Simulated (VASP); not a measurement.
Tc3Ge, 4 atoms in the cell. The structure is cubic, space group Fm-3m (No. 225). The conventional cell has a = 6.032 Å, b = 6.032 Å, c = 6.032 Å, α = 90.00°, β = 90.00°, γ = 90.00°. Within 3.4 Å of Ge (site symmetry m-3m) lie 14 Tc at 2.61 to 3.02 Å. Within 3.4 Å of Tc (site symmetry m-3m) lie 8 Tc at 2.61 Å and 6 Ge at 3.02 Å. Tc (site symmetry -43m) has 4 Ge at 2.61 Å and 10 Tc at 2.61 to 3.02 Å within 3.4 Å. 

| Item | Value |
| --- | --- |
| Program | VASP 6.6.1 |
| Task | single point |
| Functional | LDA |
| Potentials or basis | VASP PAW LDA potentials, release 64 (Ge_d, Tc_pv) |
| Cutoff | 520 eV |
| k mesh | 7 × 7 × 7 |
| Occupations | methfessel-paxton, width 0.05 eV |
| Spin | no spin polarisation |
| Dipole correction | no |
| Further INCAR settings | ALGO = Normal; EDIFF = 1e-06; NBANDS = 34 |

Potentials or basis: VASP PAW LDA potentials, release 64 (Ge_d, Tc_pv).

Command:

```bash
$ cat potpaw_LDA.64/Ge_d/POTCAR potpaw_LDA.64/Tc_pv/POTCAR > POTCAR
$ mpirun -np 1 vasp_std > vasp.out
```

Hardware: 1 thread of Oxide Virtual Turin-like Processor, with other jobs on the host.

Q: Estimate the wall time of this run.

A: Wall time 56 s on 1 thread of Oxide Virtual Turin-like Processor, on a shared host, peak memory 0.14 GiB. Counts: scf iterations 14, k points 20.
